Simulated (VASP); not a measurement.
Write the native input for VASP 6.6.1 that does the following.

```yaml
Task: single point
Functional: PBE
Potentials_or_basis: VASP PAW PBE potentials, release 64 (Fe)
Cutoff: 520 eV
k_mesh: 11 × 11 × 1
Occupations: fermi-dirac, width 0.1 eV
Spin: collinear spin, ferromagnetic start
Starting_moments: "[2.5, 2.5, 2.5, 2.5, 2.5, 2.5, 2.5] μB"
Dipole_correction: yes
Further_INCAR_settings: ALGO = Normal; EDIFF = 1e-06; NBANDS = 41
```

The structure of Fe lies in POSCAR:

```
Fe
1.0
    4.0041382862      0.0000000000      0.0000000000
   -2.0020691431      3.4676854761      0.0000000000
    0.0000000000      0.0000000000     20.9040000000
Fe
7
Direct
    0.0000000000      0.0000000000      0.3827007311
    0.3333333340      0.6666666660      0.4218004874
    0.6666666670      0.3333333330      0.4609002436
    0.0000000000      0.0000000000      0.4999999998
    0.3333333340      0.6666666660      0.5390997564
    0.6666666670      0.3333333330      0.5781995126
    0.0000000000      0.0000000000      0.6172992689
```

The input as run:

INCAR

```
  PREC = Accurate
  ENCUT = 520
  EDIFF = 1E-6
  ISMEAR = -1
  SIGMA = 0.1
  LREAL = False
  LASPH = True
  NELM = 150
  ALGO = Normal
  ISIF = 2
  LWAVE = False
  LCHARG = False
  ISPIN = 2
  MAGMOM = 2.5 2.5 2.5 2.5 2.5 2.5 2.5
  LORBIT = 11
  LMAXMIX = 4
  LDIPOL = True
  IDIPOL = 3
  DIPOL = 0.5 0.5 0.500
  GGA = PE
  NBANDS = 41
  KPAR = 2
```

KPOINTS

```
regular mesh
0
Gamma
  11 11 1
```

Potentials or basis: VASP PAW PBE potentials, release 64 (Fe).

Command:

```console
$ cat potpaw_PBE.64/Fe/POTCAR > POTCAR
$ mpirun -np 2 vasp_std > vasp.out
```

It gave:

The largest force is 0.739 eV/Å, the net moment is 18.32 μB per cell and the site moments are Fe +2.88, +2.39, +2.50, +2.34 (each value once) μB. The valence electrons inside the program's atomic spheres are Fe 6.91, 7.18, 7.19, 7.28 (each value once).

It took 10 min on 2 MPI ranks on Intel(R) Xeon(R) Platinum 8488C (Sapphire Rapids) (shared host), peak memory 0.62 GiB a rank.
